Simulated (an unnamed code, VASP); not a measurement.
# One calculation of C, two programs

The input INCAR:

```
SYSTEM = C
PREC = Accurate
ENCUT = 600
EDIFF = 1E-6
ISMEAR = 0
SIGMA = 0.02
LREAL = .False.
LASPH = .True.
NELM = 60
ALGO = Normal
ISIF = 3
LWAVE = .False.
LCHARG = .False.
GGA = CA
IBRION = 2
NSW = 100
EDIFFG = -0.005
```

KPOINTS

```
Automatic mesh
0
Gamma
  18 18 18
  0 0 0
```

Contents of POSCAR:

```
C
1.0
    0.0000000000      2.1171581300      3.3687394299
    1.2224696867      0.0000000000      3.3687394299
    1.2224696867      2.1171581300      0.0000000000
C
2
Direct
    0.1667410834      0.8332589166      0.1667410834
    0.8332589166      0.1667410834      0.8332589166
```

Input for the unnamed code:

```yaml
crystal:
  lattice:
    - [0.0, 2.11715813, 3.3687394299]
    - [1.2224696867, 0.0, 3.3687394299]
    - [1.2224696867, 2.11715813, 0.0]
  atoms:
    - { symbol: C, position: [0.1667410834, 0.8332589166, 0.1667410834] }
    - { symbol: C, position: [0.8332589166, 0.1667410834, 0.8332589166] }
basis:
  ecutwfc: 420
kpoints:
  mp_grid: { grid: [18, 18, 18] }
hamiltonian:
  xc: lda
scf:
  occupations: { method: gaussian, width: 0.02 }
output:
  forces: true
  stress: true
  eigenvalues: true
relax:
  adjacent_minimum: "off"
  f_tol: 0.005
  max_steps: 80
  cell: { stress_tol: 0.05 }
```

Alike in both runs: task relaxation of cell and atoms; functional LDA; k mesh 18 × 18 × 18; occupations gaussian, width 0.02 eV; no spin polarisation.

|  | VASP | unnamed code |
| --- | --- | --- |
| version | VASP 6.6.1 | unnamed code |
| potentials or method | VASP PAW LDA potentials, release 64 (C) | scalar-relativistic, plane waves, PAW |
| plane-wave cutoff (eV) | 600 | 420 |
| valence electrons in the cell | 8 | 8 |

|  | VASP | unnamed code | unnamed code less VASP |
| --- | --- | --- | --- |
| gap on the k mesh at the Fermi level, each at its own relaxed structure (eV) | 0.09 | 0.08 | -0.006 |
| relaxed volume (Å³/atom) | 8.60 | 8.70 | +0.092 |
| relaxed length of the cell vector where the two differ most in proportion (Å) | 3.539 | 3.575 | +0.0361 |

LDA's correlation is that of Perdew and Zunger in VASP and of Perdew and Wang (1992) in the unnamed code.

Run times:

|  | unnamed code | VASP |
| --- | --- | --- |
| wall time | 47 s | not given |
| run on | 1 thread | 1 core |
| processor | Intel Xeon Platinum 8488C (Sapphire Rapids) | Intel Xeon 8259CL |
| launch command | `dft run input.yaml --threads 1 --pin off --max-ram 3072MiB --backend cpu --events-out ev --progress --plain --runs-dir out` | `mpirun -np 1 vasp_std > vasp.out` |

Each run was timed once on a shared host, so it is rough. The unnamed code's time covers its whole relaxation, of 6 steps. The unnamed code was a development build.
